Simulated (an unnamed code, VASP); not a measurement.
# Two plane-wave programs on CuO2

```
Cu O
1.0
     0.00000    2.41164    2.41164
     2.41164    0.00000    2.41164
     2.41164    2.41164    0.00000
Cu O
1 2
Direct
  0.00000 0.00000 0.00000
  0.75000 0.75000 0.75000
  0.25000 0.25000 0.25000
```

Alike in both runs: task relaxation of cell and atoms; functional r2SCAN; k mesh 16 × 16 × 16; occupations gaussian, width 0.1 eV; collinear spin.

```csv
,VASP,unnamed code
version,VASP 6.6.1,unnamed code
potentials or method,"VASP PAW PBE potentials, release 64 (Cu, O)","scalar-relativistic, plane waves, PAW"
plane-wave cutoff (eV),660,500
valence electrons in the cell,23,31
```

```csv
,VASP,unnamed code,unnamed code less VASP
"gap on the k mesh at the Fermi level, each at its own relaxed structure (eV)",none,none,-
net moment per atom (μB),1.00,1.00,-0.001
size of the moment on the site where the two differ most (μB),0.82,0.93,+0.105
relaxed volume (Å³/atom),9.39,9.35,-0.038
relaxed length of the cell vector where the two differ most in proportion (Å),3.415,3.411,-0.0046
```

VASP's potentials were made for PBE, not for r2SCAN. Site moments also hang on the region over which each program counts them. A gap of «none» marks a metal or a gap that the smearing closes. VASP's potentials hold 23 valence electrons a cell and the unnamed code's 31, so a difference there can come from the potentials and not from the codes.

Time and hardware:

|  | VASP | unnamed code |
| --- | --- | --- |
| wall time | not given | 90 s |
| run on | 4 cores (one MPI rank each) | 1 thread |
| processor | virtual AMD Turin | Arm Neoverse V1 |
| launch command | `mpirun -np 4 vasp_std > vasp.out` | `dft run input.yaml --threads 1 --pin off --max-ram 3072MiB --backend cpu --events-out ev --progress --plain --runs-dir out` |

Each time is that of a single run on a host shared with other jobs, which can slow it. The unnamed code's time covers its whole relaxation, of 2 steps. The unnamed code was a development build.
